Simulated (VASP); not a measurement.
# Hg (Pm-3m) in VASP: single point with PBEsol

Aim: the single point of Hg with PBEsol.

Everything below comes from runs of VASP 6.6.1. Logs are shortened: lines on timing, memory, paths and dates and some standing lists are left out, and cuts for length are marked.

## 1. The cell of the first run

The structure is cubic, space group Pm-3m (No. 221). The conventional cell has a = 4.019 Å, b = 4.019 Å, c = 4.019 Å, α = 90.00°, β = 90.00°, γ = 90.00°. Within 5.3 Å of Hg (site symmetry m-3m) lie 6 Hg at 4.02 Å.

## 2. Single point, PBEsol

Contents of INCAR:

```
SYSTEM = Hg
  PREC = Accurate
  ENCUT = 500
  EDIFF = 1E-6
  ISMEAR = -1
  SIGMA = 0.1
  LREAL = .False.
  LASPH = .True.
  NELM = 120
  ALGO = Normal
  ISIF = 2
  LWAVE = .False.
  LCHARG = .False.
  GGA = PS
  NBANDS = 12
  GGA_COMPAT = .False.
```

Contents of KPOINTS:

```
Automatic mesh
0
Gamma
  6 6 6
  0 0 0
```

Contents of POSCAR:

```
Hg
1.0
    4.0194000000      0.0000000000      0.0000000000
    0.0000000000      4.0194000000      0.0000000000
    0.0000000000      0.0000000000      4.0194000000
Hg
1
Direct
    0.0000000000      0.0000000000      0.0000000000
```

Potentials or basis: VASP PAW PBE potentials, release 64 (Hg).

The run is started by

```
> cat potpaw_PBE.64/Hg/POTCAR > POTCAR
> mpirun -np 1 vasp_std > vasp.out
```

OUTCAR:

```text
SYSTEM = Hg
   PREC = Accurate
   ENCUT = 500
   EDIFF = 1E-6
   ISMEAR = -1
   LREAL = .False.
   LASPH = .True.
   NELM = 120
   ISIF = 2
   GGA = PS

 ion  position               nearest neighbor table
   1  0.000  0.000  0.000-

  LATTYP: Found a simple cubic cell.
 ALAT       =     4.0194000000

  Lattice vectors:

 A1 = (   4.0194000000,   0.0000000000,   0.0000000000)
 A2 = (   0.0000000000,   4.0194000000,   0.0000000000)
 A3 = (   0.0000000000,   0.0000000000,   4.0194000000)

Analysis of symmetry for initial positions (statically):
=====================================================================
 Subroutine PRICEL returns:
 Original cell was already a primitive cell.

 Routine SETGRP: Setting up the symmetry group for a
 simple cubic supercell.

 Subroutine GETGRP returns: Found 48 space group operations
 (whereof 48 operations were pure point group operations)
 out of a pool of 48 trial point group operations.

The static configuration has the point symmetry O_h .

Analysis of symmetry for dynamics (positions and initial velocities):
=====================================================================
 Subroutine PRICEL returns:
 Original cell was already a primitive cell.

 Routine SETGRP: Setting up the symmetry group for a
 simple cubic supercell.

 Subroutine GETGRP returns: Found 48 space group operations
 (whereof 48 operations were pure point group operations)
 out of a pool of 48 trial point group operations.

The dynamic configuration has the point symmetry O_h .

 Subroutine INISYM returns: Found 48 space group operations
 (whereof 48 operations are pure point group operations),
 and found     1 'primitive' translations

----------------------------------------------------------------------------------------

                                     Primitive cell

  volume of cell :      64.9357

  direct lattice vectors                    reciprocal lattice vectors
     4.019400000  0.000000000  0.000000000     0.248793352  0.000000000  0.000000000
     0.000000000  4.019400000  0.000000000     0.000000000  0.248793352  0.000000000
     0.000000000  0.000000000  4.019400000     0.000000000  0.000000000  0.248793352

  length of vectors
     4.019400000  4.019400000  4.019400000     0.248793352  0.248793352  0.248793352

  position of ions in fractional coordinates (direct lattice)
     0.000000000  0.000000000  0.000000000

  ion indices of the primitive-cell ions
   primitive index   ion index
                 1           1

----------------------------------------------------------------------------------------

 KPOINTS: Automatic mesh

Automatic generation of k-mesh.
 Grid dimensions read from file:
 generate k-points for:    6    6    6

 Generating k-lattice:

  Cartesian coordinates                     Fractional coordinates (reciprocal lattice)
     0.041465559  0.000000000  0.000000000     0.166666667  0.000000000  0.000000000
     0.000000000  0.041465559  0.000000000     0.000000000  0.166666667  0.000000000
     0.000000000  0.000000000  0.041465559     0.000000000  0.000000000  0.166666667

  Length of vectors
     0.041465559  0.041465559  0.041465559

  Shift w.r.t. Gamma in fractional coordinates (k-lattice)
     0.000000000  0.000000000  0.000000000

 Subroutine IBZKPT returns following result:
 ===========================================

 Found     20 irreducible k-points:

 Following reciprocal coordinates:
            Coordinates               Weight
  0.000000  0.000000  0.000000      1.000000
  0.166667  0.000000  0.000000      6.000000
  0.333333  0.000000  0.000000      6.000000
  0.500000  0.000000  0.000000      3.000000
  0.166667  0.166667  0.000000     12.000000
  0.333333  0.166667  0.000000     24.000000
[... 12 lines left out ...]
  0.500000  0.500000  0.333333      6.000000
  0.500000  0.500000  0.500000      1.000000
   k-points           NKPTS =     20   k-points in BZ     NKDIM =     20   number of bands    NBANDS=     12
   number of dos      NEDOS =    301   number of ions     NIONS =      1
   total plane-waves  NPLWV =  27000
   dimension x,y,z NGX =    30 NGY =   30 NGZ =   30
   dimension x,y,z NGXF=    60 NGYF=   60 NGZF=   60
   ions per type =               1
   NGX,Y,Z   is equivalent  to a cutoff of  12.41, 12.41, 12.41 a.u.
   NGXF,Y,Z  is equivalent  to a cutoff of  24.82, 24.82, 24.82 a.u.
 SYSTEM =  Hg
   PREC   = accura    normal or accurate (medium, high low for compatibility)
   ISTART =      0    job   : 0-new  1-cont  2-samecut
   ICHARG =      2    charge: 1-file 2-atom 10-const
   ISPIN  =      1    spin polarized calculation?
   LNONCOLLINEAR =      F non collinear calculations
   LSORBIT =      F    spin-orbit coupling
   LASPH  =      T    aspherical Exc in radial PAW
   ENCUT  =  500.0 eV  36.75 Ry    6.06 a.u.   7.33  7.33  7.33*2*pi/ulx,y,z
   NELM   =    120;   NELMIN=  2; NELMDL= -5     # of ELM steps
   EDIFF  = 0.1E-05   stopping-criterion for ELM
   LREAL  =      F    real-space projection
   EDIFFG = 0.1E-04   stopping-criterion for IOM
   NSW    =      0    number of steps for IOM
   IBRION =     -1    ionic relax: 0-MD 1-quasi-New 2-CG
   NFREE  =      0    steps in history (QN), initial steepest desc. (CG)
   ISIF   =      2    stress and relaxation
   ISYM   =      2    0-nonsym 1-usesym 2-fastsym
   POTIM  = 0.5000    time-step for ionic-motion
   TEBEG  =    0.0;   TEEND  =   0.0 temperature during run
   PSTRESS=    0.0 pullay stress
   NELECT =      12.0000    total number of electrons
   NUPDOWN=      -1.0000    fix difference up-down
   EMIN   =  10.00;   EMAX   =-10.00  energy-range for DOS
   EFERMI =   0.00;   METHOD = LEGACY
   ISMEAR =    -1;   SIGMA  =   0.10  broadening in eV -4-tet -1-fermi 0-gaus
   EFERMI_NEDOS =   21; number of points for ismear=-14 and -15
   IALGO  =     38    algorithm
   IMIX   =      4    mixing-type and parameters
     AMIX     =   0.40;   BMIX     =  1.00
     AMIX_MAG =   1.60;   BMIX_MAG =  1.00
  volume/ion in A,a.u.               =      64.94       438.21
  Fermi-wavevector in a.u.,A,eV,Ry     =   0.932482  1.762136 11.830587  0.869524
  Thomas-Fermi vector in A             =   2.059085
   LORBIT       =      0    0 simple, 1 ext, 2 COOP (PROOUT), +10 PAW based schemes
   GGA     = PS    functional components
   LHFCALC =     F    Hartree Fock is set to
   AEXX    =    0.0000 exact exchange contribution
   IVDW    =     0    specifies the selected vdW correction
   LEPSILON=     F    determine dielectric tensor
   LRPA    =     F    only Hartree local field effects (RPA)
 non-spin polarized calculation
  energy-cutoff  :      500.00
  volume of cell :       64.94
 maximum number of plane-waves:      1671
 NGX is ok and might be reduce to    30
   NGX = 15   NGY = 15   NGZ = 15

 number of electron      12.0000003 magnetization

 Free energy of the ion-electron system (eV)
  ---------------------------------------------------
  ext. energy  EPLUGINS =         0.00000000
  ---------------------------------------------------
  free energy    TOTEN  =        -0.13205360 eV

  energy without entropy =       -0.13204846  energy(sigma->0) =       -0.13205103

 E-fermi :  -1.9486     XC(G=0):  -6.0804

 val. band max:       -2.7887678387   @ k =   0.5000   0.5000   0.5000
 cond. band min:      -0.9823147840   @ k =   0.5000   0.0000   0.0000
 fundamental gap:      1.8064530547
 Fermi energy:        -1.9485582270

 k-point     1 :       0.0000    0.0000    0.0000
  band No.  band energies     occupation
      1      -7.7964      2.00000
      2      -7.7964      2.00000
      3      -7.4979      2.00000
      4      -7.4979      2.00000
      5      -7.4979      2.00000
      6      -6.1774      2.00000
      7       4.3340      0.00000
      8       4.3340      0.00000
      9       4.3340      0.00000
     10       5.5901      0.00000
     11       7.6653      0.00000
     12       7.6653      0.00000

 k-point     2 :       0.1667    0.0000    0.0000
  band No.  band energies     occupation
      1      -7.7917      2.00000
      2      -7.7428      2.00000
      3      -7.5194      2.00000
      4      -7.5194      2.00000
      5      -7.4961      2.00000
      6      -5.9601      2.00000
      7       2.2639      0.00000
      8       4.5773      0.00000
      9       4.5773      0.00000
     10       6.3848      0.00000
     11       7.8591      0.00000
     12       9.6212      0.00000

 k-point     3 :       0.3333    0.0000    0.0000
  band No.  band energies     occupation
      1      -7.7823      2.00000
      2      -7.6491      2.00000
      3      -7.5619      2.00000
      4      -7.5619      2.00000
      5      -7.4924      2.00000
      6      -5.3676      2.00000
      7       0.0335      0.00000
      8       5.1662      0.00000
      9       5.1662      0.00000
     10       7.1466      0.00000
     11       8.4519      0.00000
     12      10.1466      0.00000
[... 226 lines left out ...]
 k-point    19 :       0.5000    0.5000    0.3333
  band No.  band energies     occupation
      1      -7.6951      2.00000
      2      -7.6611      2.00000
      3      -7.6611      2.00000
      4      -7.4639      2.00000
      5      -7.3907      2.00000
      6      -3.1568      1.99999
      7       1.1561      0.00000
      8       1.1561      0.00000
      9       2.5805      0.00000
     10       4.8096      0.00000
     11       6.6154      0.00000
     12       6.6154      0.00000

 k-point    20 :       0.5000    0.5000    0.5000
  band No.  band energies     occupation
      1      -7.6898      2.00000
      2      -7.6898      2.00000
      3      -7.6898      2.00000
      4      -7.3893      2.00000
      5      -7.3893      2.00000
      6      -2.7888      1.99955
      7       1.5476      0.00000
      8       1.5476      0.00000
      9       1.5476      0.00000
     10       5.7691      0.00000
     11       5.7691      0.00000
     12       5.7691      0.00000

------------------------ aborting loop because EDIFF is reached ----------------------------------------

  FORCE on cell =-STRESS in cart. coord.  units (eV):
  Direction    XX          YY          ZZ          XY          YZ          ZX
  --------------------------------------------------------------------------------------
  -------------------------------------------------------------------------------------
  Total       -0.2635340     -0.2635340     -0.2635340      0.0000000     -0.0000000      0.0000000
  in kB       -6.5022488     -6.5022488     -6.5022488      0.0000000     -0.0000000      0.0000000
  external PRESSURE =      -6.5022488 kB  Pullay stress =       0.0000000 kB

 VOLUME and BASIS-vectors are now :
 -----------------------------------------------------------------------------
  energy-cutoff  :      500.00
  volume of cell :       64.94
      direct lattice vectors                 reciprocal lattice vectors
     4.019400000  0.000000000  0.000000000     0.248793352  0.000000000  0.000000000
     0.000000000  4.019400000  0.000000000     0.000000000  0.248793352  0.000000000
     0.000000000  0.000000000  4.019400000     0.000000000  0.000000000  0.248793352

 POSITION                                       TOTAL-FORCE (eV/Angst)
 -----------------------------------------------------------------------------------
      0.00000      0.00000      0.00000         0.000000      0.000000      0.000000
 -----------------------------------------------------------------------------------
    total drift:                               -0.000000     -0.000000     -0.000000

  FREE ENERGIE OF THE ION-ELECTRON SYSTEM (eV)
  ---------------------------------------------------
  free  energy   TOTEN  =        -0.1320536000 eV

  energy  without entropy=       -0.1320484633  energy(sigma->0) =       -0.13205103
```

Run time: 12 s. Hardware: 1 thread of AMD EPYC 7R43 (Zen 3), shared host; peak memory 0.12 GiB.

What came out:

* Free energy: -0.1321 eV
* Pressure: -0.7 GPa
* Band gap on the k mesh: 1.81 eV (least direct gap 3.94 eV)

Caveat: the PAW data sets were made with another functional, which shifts forces and pressure a little; spin-orbit coupling is left out, which moves the levels of the heavy elements. A k mesh can miss the band edges.
